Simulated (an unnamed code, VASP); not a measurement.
**C in VASP and in the unnamed code**

Contents of INCAR:

```
SYSTEM = C
PREC = Accurate
ENCUT = 600
EDIFF = 1E-7
ISMEAR = 0
SIGMA = 0.02
LREAL = .False.
LASPH = .True.
NELM = 120
ALGO = Normal
ISIF = 3
LWAVE = .False.
LCHARG = .False.
GGA = CA
IBRION = 2
NSW = 100
EDIFFG = -0.002
GGA_COMPAT = .False.
NELMIN = 4
```

File KPOINTS:

```
regular mesh
0
Gamma
  10 10 10
  0 0 0
```

The input POSCAR:

```
C
1.0
    0.0000000000      1.7657474443      1.7657474443
    1.7657474443      0.0000000000      1.7657474443
    1.7657474443      1.7657474443      0.0000000000
C
2
Direct
    0.0000000000      0.0000000000      0.0000000000
    0.2500000000      0.2500000000      0.2500000000
```

Input for the unnamed code:

```yaml
crystal:
  lattice:
    - [0.0, 1.7657474443, 1.7657474443]
    - [1.7657474443, 0.0, 1.7657474443]
    - [1.7657474443, 1.7657474443, 0.0]
  atoms:
    - { symbol: C, position: [0.0, 0.0, 0.0] }
    - { symbol: C, position: [0.25, 0.25, 0.25] }
basis:
  ecutwfc: 420
kpoints:
  mp_grid: { grid: [10, 10, 10] }
hamiltonian:
  xc: lda
  pseudopotentials: { kind: paw, paw: { folder: soft_1 } }
scf:
  occupations: { method: gaussian, width: 0.02 }
output:
  forces: true
  stress: true
  eigenvalues: true
relax:
  adjacent_minimum: "off"
  f_tol: 0.002
  max_steps: 80
  cell: { stress_tol: 0.02 }
```

Alike in both runs: task relaxation of cell and atoms; functional LDA; k mesh 10 × 10 × 10; occupations gaussian, width 0.02 eV; no spin polarisation.

|  | VASP | unnamed code |
| --- | --- | --- |
| version | VASP 6.6.1 | unnamed code |
| potentials or method | VASP PAW LDA potentials, release 64 (C), cutoff 600 eV | scalar-relativistic, plane waves, PAW |
| valence electrons in the cell | 8 | 8 |

VASP gave:

| Property | Result |
| --- | --- |
| gap on the k mesh at the Fermi level, each at its own relaxed structure (eV) | 4.20 |
| relaxed volume (Å³/atom) | 5.52 |
| relaxed cell length with the largest relative difference (Å) | 2.499 |

What did the unnamed code give for the same quantities?

gap on the k mesh at the Fermi level, each at its own relaxed structure (eV): 4.21; relaxed volume (Å³/atom): 5.51; relaxed cell length with the largest relative difference (Å): 2.497.

LDA's correlation is that of Perdew and Zunger in VASP and of Perdew and Wang (1992) in the unnamed code.

Cost of the runs:

|  | VASP | unnamed code |
| --- | --- | --- |
| wall time | not given | 0.59 s |
| run on | 1 core | 4 threads |
| processor | Intel Xeon Platinum 8559C (Emerald Rapids) | Intel Xeon Platinum 8375C (Ice Lake) |
| launch command | `mpirun -np 1 vasp_std > vasp.out` | `dft run input.yaml --threads 4 --pin off --max-ram 10240MiB --backend cpu --events-out ev --progress --plain --runs-dir out` |

Each time is that of a single run on a host shared with other jobs, which can slow it. The unnamed code's time covers its whole relaxation, of 2 steps. The unnamed code was a development build. These times show the scale of the cost.
